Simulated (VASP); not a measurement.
## Tl: single point with PBE

Tl:

```
Tl
1.0
     1.74469    1.00730    8.07220
    -1.74469    1.00730    8.07220
     0.00000   -2.01460    8.07220
Tl
3
Direct
  0.77906 0.77906 0.77906
  0.22094 0.22094 0.22094
  0.00000 0.00000 0.00000
```

| Item | Value |
| --- | --- |
| Program | VASP 6.6.1 |
| Task | single point |
| Functional | PBE |
| Potentials or basis | VASP PAW PBE potentials, release 64 (Tl_d) |
| Cutoff | 520 eV |
| k mesh | 9 × 9 × 9 |
| Occupations | fermi-dirac, width 0.05 eV |
| Spin | no spin polarisation |
| Dipole correction | no |
| Further INCAR settings | ALGO = Fast; EDIFF = 1e-06; NBANDS = 26 |

- Pressure: 3.5 GPa
- Largest force: 0.055 eV/Å
- Band gap on the k mesh: zero (an odd number of electrons rules out a gap without spin polarisation)

Forces in eV/Å, atoms in the order of the input:
```
Tl   0.000  0.000 -0.055
Tl   0.000  0.000  0.055
Tl   0.000  0.000  0.000
```

Stress tensor (GPa, compression positive):
```
3.27 0.00 0.00
0.00 3.27 0.00
0.00 0.00 4.08
```

Levels at points of the mesh, in eV from the Fermi level:
```csv
k point,band 17,band 18,band 19,band 20,band 21,band 22
"(0.00, 0.00, 0.00)",-7.51,-7.35,1.06,1.17,8.01,8.01
```

Run time: 25 min on 1 thread of Oxide Virtual Turin-like Processor, on a shared host, peak memory 0.6 GiB.

Caveat: the cell stands under pressure; spin-orbit coupling is left out, which moves the levels of the heavy elements.
